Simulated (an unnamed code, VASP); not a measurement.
Two plane-wave programs on TiMoSe4

```
CELL_PARAMETERS angstrom
3.40206 0.00000 0.00000
-1.70103 2.94627 0.00000
0.00000 0.00000 14.34029
ATOMIC_POSITIONS crystal
Ti 0.00000 0.00000 0.50000
Mo 0.66667 0.33333 0.00000
Se 0.66667 0.33333 0.61450
Se 0.00000 0.00000 0.88557
Se 0.00000 0.00000 0.11443
Se 0.66667 0.33333 0.38550
```

Change from the starting cell: species swapped into the NbWSe4 type (P-6m2, No. 187).

Alike in both runs: functional PBE; k mesh 12 × 12 × 2; occupations gaussian, width 0.1 eV; no spin polarisation.

The unnamed code relaxed the structure, and its values are those at the end. VASP's run is a single point on that final structure, the one shown.

|  | VASP | unnamed code |
| --- | --- | --- |
| version | VASP 6.6.1 | unnamed code |
| potentials or method | VASP PAW PBE potentials, release 64 (Ti_sv, Mo_sv, Se) | scalar-relativistic, plane waves, PAW |
| plane-wave cutoff (eV) | 520 | 420 |
| valence electrons in the cell | 50 | 90 |

The unnamed code gave:

```
gap on the k mesh at the Fermi level (eV) : none
pressure (GPa)                            : 0.0
rms of the force components (eV/Å)        : 0.001
```

**Question.** Estimate VASP's values.

**Answer.** gap on the k mesh at the Fermi level (eV): none; pressure (GPa): 0.1; rms of the force components (eV/Å): 0.012.

A gap of «none» marks a metal or a gap that the smearing closes. VASP's potentials hold 50 valence electrons a cell and the unnamed code's 90, so a difference there can come from the potentials and not from the codes.

How long it took:

|  | unnamed code | VASP |
| --- | --- | --- |
| wall time | 156 s | not given |
| run on | 1 thread | 1 core |
| processor | Intel Xeon at 2.7 GHz | Intel Xeon Platinum 8488C (Sapphire Rapids) |
| launch command | `dft run input.yaml --threads 1 --pin off --max-ram 2560MiB --backend cpu --events-out ev --progress --plain --runs-dir out` | `mpirun -np 1 vasp_std > vasp.out` |

Each run was timed once on a shared host, so it is rough. The unnamed code's time covers its whole relaxation, of 5 steps. The unnamed code was a development build.
